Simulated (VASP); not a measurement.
**Si6PO16 (a cell with a defect): single point with LDA**

Si6PO16 (a cell with a defect):

```
Si P O
1.0
     0.00000    5.08139    7.09441
     5.08139    0.00000    7.09441
     5.08139    5.08139    0.00000
Si P O
6 1 16
Direct
  0.25843 0.24718 0.45019
  0.74478 0.74629 0.96534
  0.59183 0.15049 0.61298
  0.40542 0.85353 0.36123
  0.93140 0.30612 0.89786
  0.00664 0.99758 0.30158
  0.06197 0.69553 0.13671
  0.11044 0.26460 0.67754
  0.51881 0.82135 0.11357
  0.42646 0.31602 0.74934
  0.95391 0.85394 0.27972
  0.48874 0.15979 0.45171
  0.87074 0.75170 0.08264
  0.20895 0.83915 0.40942
  0.74817 0.30745 0.91633
  0.07102 0.11700 0.08085
  0.55997 0.71225 0.50957
  0.27229 0.11105 0.33781
  0.88241 0.51218 0.93655
  0.21830 0.70458 0.95683
  0.79426 0.15330 0.44770
  0.14178 0.48344 0.29942
  0.72363 0.89982 0.73956
```

```
Program                : VASP 6.6.1
Task                   : single point
Functional             : LDA
Potentials or basis    : VASP PAW LDA potentials, release 64 (Si, P, O)
Cutoff                 : 520 eV
k mesh                 : 1 × 1 × 1, shifted
Occupations            : fermi-dirac, width 0.01 eV
Spin                   : no spin polarisation
Dipole correction      : no
Charge                 : -3
Further INCAR settings : ALGO = Normal; EDIFF = 1e-06; NBANDS = 80; NELECT = 128.0
```

| Quantity | Value |
| --- | --- |
| Largest force | 0.931 eV/Å |

Forces on the atoms (eV/Å):
```
Si   0.005 -0.066  0.011
Si   0.003  0.053  0.020
Si  -0.198 -0.015  0.010
Si  -0.029 -0.167  0.004
Si  -0.029  0.124  0.171
Si   0.010  0.023 -0.061
P    0.034 -0.016 -0.026
O    0.028 -0.043  0.023
O    0.126  0.299  0.192
O   -0.448  0.025 -0.044
O   -0.438  0.012  0.239
O    0.361  0.060 -0.138
O   -0.184  0.288  0.151
O    0.027 -0.320  0.391
O   -0.017  0.288  0.360
O    0.162 -0.177 -0.264
O   -0.017 -0.455  0.021
O    0.016  0.362 -0.029
O    0.040 -0.163 -0.126
O    0.564  0.069 -0.737
O   -0.296  0.046 -0.381
O   -0.001 -0.222  0.209
O    0.281 -0.004  0.006
```

Levels at points of the mesh, in eV from the Fermi level:
| k point | band 61 | band 62 | band 63 | band 64 | band 65 | band 66 | band 67 | band 68 |
| --- | --- | --- | --- | --- | --- | --- | --- | --- |
| (0.25, 0.25, 0.25) | -0.52 | -0.46 | -0.38 | -0.27 | 3.80 | 5.75 | 5.92 | 6.37 |

It took 9.1 min on 1 thread of Intel(R) Xeon(R) Processor (Emerald Rapids) (shared host), peak memory 0.46 GiB.

Caveat: the cell carries a net charge on a neutralising background, which shifts energy and pressure; the cell is charged against a uniform background, so pressure and absolute levels hang on convention.
